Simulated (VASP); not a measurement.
Input of a VASP 6.6.1 run:

File INCAR:

```
PREC = Accurate
ENCUT = 500
EDIFF = 1E-6
ISMEAR = -1
SIGMA = 0.1
LREAL = False
LASPH = True
NELM = 120
ALGO = Normal
ISIF = 2
LWAVE = False
LCHARG = False
GGA = PE
NBANDS = 12
GGA_COMPAT = False
```

The input KPOINTS:

```
Automatic mesh
0
Gamma
  25 25 25
```

File POSCAR:

```
Cr
1.0
   -1.4791522803      1.4791522803      1.4791522803
    1.4791522803     -1.4791522803      1.4791522803
    1.4791522803      1.4791522803     -1.4791522803
Cr
1
Direct
    0.0000000000      0.0000000000      0.0000000000
```

Potentials or basis: VASP PAW PBE potentials, release 64 (Cr_pv).

Command:

```bash
$ cat potpaw_PBE.64/Cr_pv/POTCAR > POTCAR
$ mpirun -np 1 vasp_std > vasp.out
```

(1) What does it give for the pressure?

(2) Estimate the band gap on the k mesh.

Answers

(1) -23.3 GPa.

(2) zero (bands 6 and 7 overlap by 2.82 eV).

Caveat: the cell stands under tension; the run has no spin polarisation.

Cost: the PBE single point behind this took 58 s on one MPI rank of AMD EPYC (Zen 3). The host was shared with other jobs, which can slow a run.
